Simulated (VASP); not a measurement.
# Co (R-3m) in VASP: single point with PBE

Aim: the single point of Co with PBE.

Program: VASP 6.6.1. These are calculated values, not measurements. Logs are shortened: lines on timing, memory, paths and dates and some standing lists are left out, and cuts for length are marked.

## (1) The cell of the first run

It takes space group R-3m (No. 166, trigonal). The conventional cell has a = 2.446 Å, b = 2.446 Å, c = 23.893 Å, α = 90.00°, β = 90.00°, γ = 120.00°. Co (site symmetry 3m) has 12 Co at 2.44 to 2.45 Å within 3.2 Å. Co (site symmetry 3m) has 12 Co at 2.44 to 2.45 Å within 3.2 Å.

## (2) Single point, PBE

Contents of INCAR:

```
PREC = Accurate ; ENCUT = 520
EDIFF = 1E-6 ; ISMEAR = 0
SIGMA = 0.1 ; LREAL = F
LASPH = T ; NELM = 80
ALGO = Fast ; ISIF = 2
LWAVE = F ; LCHARG = T
GGA = PE ; LELF = T
LVHAR = T ; NBANDS = 26
```

Contents of KPOINTS:

```
Automatic mesh
0
Gamma
  21 21 21
```

Contents of POSCAR:

```
Co
1.0
    1.2229150411      0.7060503281      7.9641690125
   -1.2229150411      0.7060503281      7.9641690125
    0.0000000000     -1.4121006563      7.9641690125
Co
4
Direct
    0.8751432990      0.8751432990      0.8751432990
    0.1248567010      0.1248567010      0.1248567010
    0.7083342397      0.7083342397      0.7083342397
    0.2916657603      0.2916657603      0.2916657603
```

Potentials or basis: VASP PAW PBE potentials, release 64 (Co).

Run with:

```bash
cat potpaw_PBE.64/Co/POTCAR > POTCAR
mpirun -np 1 vasp_std > vasp.out
```

OUTCAR:

```text
PREC = Accurate
   ENCUT = 520
   EDIFF = 1E-6
   ISMEAR = 0
   LREAL = F
   LASPH = T
   NELM = 80
   ISIF = 2
   GGA = PE

 ion  position               nearest neighbor table
   1  0.875  0.875  0.875-   4 2.44   4 2.44   4 2.44   2 2.45   2 2.45   2 2.45
   2  0.125  0.125  0.125-   3 2.44   3 2.44   3 2.44   1 2.45   1 2.45   1 2.45
   3  0.708  0.708  0.708-   2 2.44   2 2.44   2 2.44   4 2.44   4 2.44   4 2.44
   4  0.292  0.292  0.292-   1 2.44   1 2.44   1 2.44   3 2.44   3 2.44   3 2.44

  LATTYP: Found a trigonal (rhomboedric) cell.
 ALAT       =     8.0883877456
 COS(alpha) =     0.9542807978

  Lattice vectors:

 A1 = (   1.2229150411,   0.7060503281,   7.9641690125)
 A2 = (  -1.2229150411,   0.7060503281,   7.9641690125)
 A3 = (   0.0000000000,  -1.4121006563,   7.9641690125)

Analysis of symmetry for initial positions (statically):
=====================================================================
 Subroutine PRICEL returns:
 Original cell was already a primitive cell.

 Routine SETGRP: Setting up the symmetry group for a
 trigonal (rhombohedral) supercell.

 Subroutine GETGRP returns: Found 12 space group operations
 (whereof 12 operations were pure point group operations)
 out of a pool of 12 trial point group operations.

The static configuration has the point symmetry D_3d.

Analysis of symmetry for dynamics (positions and initial velocities):
=====================================================================
 Subroutine PRICEL returns:
 Original cell was already a primitive cell.

 Routine SETGRP: Setting up the symmetry group for a
 trigonal (rhombohedral) supercell.

 Subroutine GETGRP returns: Found 12 space group operations
 (whereof 12 operations were pure point group operations)
 out of a pool of 12 trial point group operations.

The dynamic configuration has the point symmetry D_3d.

 Subroutine INISYM returns: Found 12 space group operations
 (whereof 12 operations are pure point group operations),
 and found     1 'primitive' translations

----------------------------------------------------------------------------------------

                                     Primitive cell

  volume of cell :      41.2595

  direct lattice vectors                    reciprocal lattice vectors
     1.222915041  0.706050328  7.964169013     0.408859147  0.236054938  0.041854126
    -1.222915041  0.706050328  7.964169013    -0.408859147  0.236054938  0.041854126
     0.000000000 -1.412100656  7.964169013     0.000000000 -0.472109877  0.041854126

  length of vectors
     8.088387746  8.088387746  8.088387746     0.473961500  0.473961500  0.473961500

  position of ions in fractional coordinates (direct lattice)
     0.875143299  0.875143299  0.875143299
     0.124856701  0.124856701  0.124856701
     0.708334240  0.708334240  0.708334240
     0.291665760  0.291665760  0.291665760

  ion indices of the primitive-cell ions
   primitive index   ion index
                 1           1
                 2           2
                 3           3
                 4           4

----------------------------------------------------------------------------------------

 KPOINTS: Automatic mesh

Automatic generation of k-mesh.
 Grid dimensions read from file:
 generate k-points for:   21   21   21

 Generating k-lattice:

  Cartesian coordinates                     Fractional coordinates (reciprocal lattice)
     0.019469483  0.011240711  0.001993054     0.047619048  0.000000000  0.000000000
    -0.019469483  0.011240711  0.001993054     0.000000000  0.047619048  0.000000000
     0.000000000 -0.022481423  0.001993054    -0.000000000 -0.000000000  0.047619048

  Length of vectors
     0.022569595  0.022569595  0.022569595

  Shift w.r.t. Gamma in fractional coordinates (k-lattice)
     0.000000000  0.000000000  0.000000000

 Subroutine IBZKPT returns following result:
 ===========================================

 Found    891 irreducible k-points:

 Following reciprocal coordinates:
            Coordinates               Weight
  0.000000  0.000000  0.000000      1.000000
  0.047619  0.000000  0.000000      6.000000
  0.095238  0.000000  0.000000      6.000000
  0.142857 -0.000000  0.000000      6.000000
  0.190476  0.000000  0.000000      6.000000
  0.238095  0.000000  0.000000      6.000000
[... 16 lines left out ...]
 -0.428571  0.047619  0.000000     12.000000
 -0.380952  0.047619  0.000000     12.000000
 [... further k-points ...]
   k-points           NKPTS =    891   k-points in BZ     NKDIM =    891   number of bands    NBANDS=     26
   number of dos      NEDOS =    301   number of ions     NIONS =      4
   total plane-waves  NPLWV = 216000
   dimension x,y,z NGX =    60 NGY =   60 NGZ =   60
   dimension x,y,z NGXF=   120 NGYF=  120 NGZF=  120
   ions per type =               4
   NGX,Y,Z   is equivalent  to a cutoff of  12.33, 12.33, 12.33 a.u.
   NGXF,Y,Z  is equivalent  to a cutoff of  24.66, 24.66, 24.66 a.u.
 SYSTEM =  unknown system
   PREC   = accura    normal or accurate (medium, high low for compatibility)
   ISTART =      0    job   : 0-new  1-cont  2-samecut
   ICHARG =      2    charge: 1-file 2-atom 10-const
   ISPIN  =      1    spin polarized calculation?
   LNONCOLLINEAR =      F non collinear calculations
   LSORBIT =      F    spin-orbit coupling
   LASPH  =      T    aspherical Exc in radial PAW
   ENCUT  =  520.0 eV  38.22 Ry    6.18 a.u.  15.04 15.04 15.04*2*pi/ulx,y,z
   NELM   =     80;   NELMIN=  2; NELMDL= -5     # of ELM steps
   EDIFF  = 0.1E-05   stopping-criterion for ELM
   LREAL  =      F    real-space projection
   EDIFFG = 0.1E-04   stopping-criterion for IOM
   NSW    =      0    number of steps for IOM
   IBRION =     -1    ionic relax: 0-MD 1-quasi-New 2-CG
   NFREE  =      0    steps in history (QN), initial steepest desc. (CG)
   ISIF   =      2    stress and relaxation
   ISYM   =      2    0-nonsym 1-usesym 2-fastsym
   POTIM  = 0.5000    time-step for ionic-motion
   TEBEG  =    0.0;   TEEND  =   0.0 temperature during run
   PSTRESS=    0.0 pullay stress
   NELECT =      36.0000    total number of electrons
   NUPDOWN=      -1.0000    fix difference up-down
   EMIN   =  10.00;   EMAX   =-10.00  energy-range for DOS
   EFERMI =   0.00;   METHOD = LEGACY
   ISMEAR =     0;   SIGMA  =   0.10  broadening in eV -4-tet -1-fermi 0-gaus
   EFERMI_NEDOS =   21; number of points for ismear=-14 and -15
   IALGO  =     68    algorithm
   IMIX   =      4    mixing-type and parameters
     AMIX     =   0.40;   BMIX     =  1.00
     AMIX_MAG =   1.60;   BMIX_MAG =  1.00
  volume/ion in A,a.u.               =      10.31        69.61
  Fermi-wavevector in a.u.,A,eV,Ry     =   1.564352  2.956196 33.296133  2.447197
  Thomas-Fermi vector in A             =   2.666988
   LORBIT       =      0    0 simple, 1 ext, 2 COOP (PROOUT), +10 PAW based schemes
   GGA     = PE    functional components
   LHFCALC =     F    Hartree Fock is set to
   AEXX    =    0.0000 exact exchange contribution
   IVDW    =     0    specifies the selected vdW correction
   LEPSILON=     F    determine dielectric tensor
   LRPA    =     F    only Hartree local field effects (RPA)
 non-spin polarized calculation
 RMM-DIIS sequential band-by-band and
 Gauss-broadening in eV      SIGMA  =   0.10
  energy-cutoff  :      520.00
  volume of cell :       41.26
 maximum number of plane-waves:      1133
   NGX = 29   NGY = 29   NGZ = 29

 number of electron      35.9999986 magnetization

 Free energy of the ion-electron system (eV)
  ---------------------------------------------------
  ext. energy  EPLUGINS =         0.00000000
  ---------------------------------------------------
  free energy    TOTEN  =       -27.34142574 eV

  energy without entropy =      -27.29395027  energy(sigma->0) =      -27.31768800

 E-fermi :  10.8975     XC(G=0): -13.7226

 val. band max:       10.8974006453   @ k =  -0.1905  -0.1905   0.0952
 cond. band min:      10.8978284254   @ k =  -0.4762   0.4286   0.0476
 fundamental gap:      0.0004277802
 Fermi energy:        10.8974868929

 k-point     1 :       0.0000    0.0000    0.0000
  band No.  band energies     occupation
      1       1.7730      2.00000
      2       4.1006      2.00000
      3       4.1118      2.00000
      4       6.0221      2.00000
      5       8.5059      2.00000
      6       8.5256      2.00000
[... 18 lines left out ...]
     25      18.1193      0.00000
     26      26.5719      0.00000

 k-point     2 :       0.0476    0.0000    0.0000
  band No.  band energies     occupation
      1       1.8572      2.00000
      2       4.1164      2.00000
      3       4.2409      2.00000
      4       6.0784      2.00000
      5       8.4563      2.00000
      6       8.4808      2.00000
[... 18 lines left out ...]
     25      18.1319      0.00000
     26      26.4542      0.00000

 k-point     3 :       0.0952    0.0000    0.0000
  band No.  band energies     occupation
      1       2.1071      2.00000
      2       4.2692      2.00000
      3       4.5107      2.00000
      4       6.2405      2.00000
      5       8.3169      2.00000
      6       8.3797      2.00000
[... 18 lines left out ...]
     25      18.1734      0.00000
     26      26.4271      0.00000

 k-point     4 :       0.1429   -0.0000    0.0000
  band No.  band energies     occupation
      1       2.5142      2.00000
      2       4.5492      2.00000
      3       4.8914      2.00000
      4       6.4855      2.00000
      5       8.1217      2.00000
      6       8.2613      2.00000
[... 18 lines left out ...]
     25      18.2554      0.00000
     26      26.4977      0.00000

 k-point     5 :       0.1905    0.0000    0.0000
  band No.  band energies     occupation
      1       3.0623      2.00000
      2       4.9251      2.00000
      3       5.3330      2.00000
      4       6.7682      2.00000
      5       7.9073      2.00000
      6       8.1022      2.00000
[... 18 lines left out ...]
     25      18.3947      0.00000
     26      26.6290      0.00000

 k-point     6 :       0.2381    0.0000    0.0000
  band No.  band energies     occupation
      1       3.7243      2.00000
      2       5.3407      2.00000
      3       5.7498      2.00000
      4       7.0093      2.00000
      5       7.6955      2.00000
      6       7.8519      2.00000
[... 427 lines left out ...]
 k-point    21 :       0.4762    0.0476    0.0000
  band No.  band energies     occupation
      1       6.1096      2.00000
      2       6.1419      2.00000
      3       6.5290      2.00000
      4       6.8175      2.00000
      5       7.0686      2.00000
      6       7.2032      2.00000
[... 18 lines left out ...]
     25      18.7867      0.00000
     26      19.9863      0.00000

 k-point    22 :      -0.4762    0.0476    0.0000
  band No.  band energies     occupation
      1       6.1164      2.00000
      2       6.1389      2.00000
      3       6.6770      2.00000
      4       6.7054      2.00000
      5       7.0534      2.00000
      6       7.1903      2.00000
[... 18 lines left out ...]
     25      18.4060      0.00000
     26      19.7047      0.00000

 k-point    23 :      -0.4286    0.0476    0.0000
  band No.  band energies     occupation
      1       6.1029      2.00000
      2       6.1530      2.00000
      3       6.5311      2.00000
      4       6.7939      2.00000
      5       7.0792      2.00000
      6       7.2156      2.00000
[... 18 lines left out ...]
     25      18.7313      0.00000
     26      20.0510      0.00000

 k-point    24 :      -0.3810    0.0476    0.0000
  band No.  band energies     occupation
      1       5.9997      2.00000
      2       6.1635      2.00000
      3       6.3020      2.00000
      4       6.9057      2.00000
      5       7.1538      2.00000
      6       7.2703      2.00000
[... 18 lines left out ...]
     25      19.1068      0.00000
     26      20.0828      0.00000

 [... further k-points ...]
[... 5 lines left out ...]
  --------------------------------------------------------------------------------------
  -------------------------------------------------------------------------------------
  Total       -0.2003303     -0.2003303     -0.1926294      0.0000000      0.0000000      0.0000000
  in kB       -7.7791745     -7.7791745     -7.4801377      0.0000000      0.0000000      0.0000000
  external PRESSURE =      -7.6794955 kB  Pullay stress =       0.0000000 kB

 VOLUME and BASIS-vectors are now :
 -----------------------------------------------------------------------------
  energy-cutoff  :      520.00
  volume of cell :       41.26
      direct lattice vectors                 reciprocal lattice vectors
     1.222915041  0.706050328  7.964169013     0.408859147  0.236054938  0.041854126
    -1.222915041  0.706050328  7.964169013    -0.408859147  0.236054938  0.041854126
     0.000000000 -1.412100656  7.964169013     0.000000000 -0.472109877  0.041854126

 POSITION                                       TOTAL-FORCE (eV/Angst)
 -----------------------------------------------------------------------------------
      0.00000     -0.00000     20.90937         0.000000      0.000000     -0.003094
      0.00000     -0.00000      2.98314         0.000000     -0.000000      0.003094
      0.00000     -0.00000     16.92388         0.000000     -0.000000      0.001473
      0.00000     -0.00000      6.96863         0.000000      0.000000     -0.001473
 -----------------------------------------------------------------------------------
    total drift:                                0.000000     -0.000000      0.000000

  FREE ENERGIE OF THE ION-ELECTRON SYSTEM (eV)
  ---------------------------------------------------
  free  energy   TOTEN  =       -27.3414257352 eV

  energy  without entropy=      -27.2939502696  energy(sigma->0) =      -27.31768800
```

It took 75 min on 1 thread of Intel Xeon 6975P-C (Granite Rapids), shared host; peak memory 1 GiB.

What came out:

| Item | Value |
| --- | --- |
| Free energy | -27.3414 eV |
| Pressure | -0.8 GPa |
| Largest force | 0.003 eV/Å |
| Band gap on the k mesh | zero (bands 18 and 19 overlap by 1.10 eV) |

Forces in eV/Å, atoms in the order of the input:
```
Co   0.000  0.000 -0.003
Co   0.000  0.000  0.003
Co   0.000  0.000  0.001
Co   0.000  0.000 -0.001
```

Levels at points of the mesh, in eV from the Fermi level:
| k point | band 15 | band 16 | band 17 | band 18 | band 19 | band 20 |
| --- | --- | --- | --- | --- | --- | --- |
| (0.00, 0.00, 0.00) | -1.73 | -0.80 | -0.80 | -0.36 | -0.36 | -0.33 |

Caveat: the run has no spin polarisation. Spin polarisation is off, so any magnetic state and its effect on volume and gap are missing.
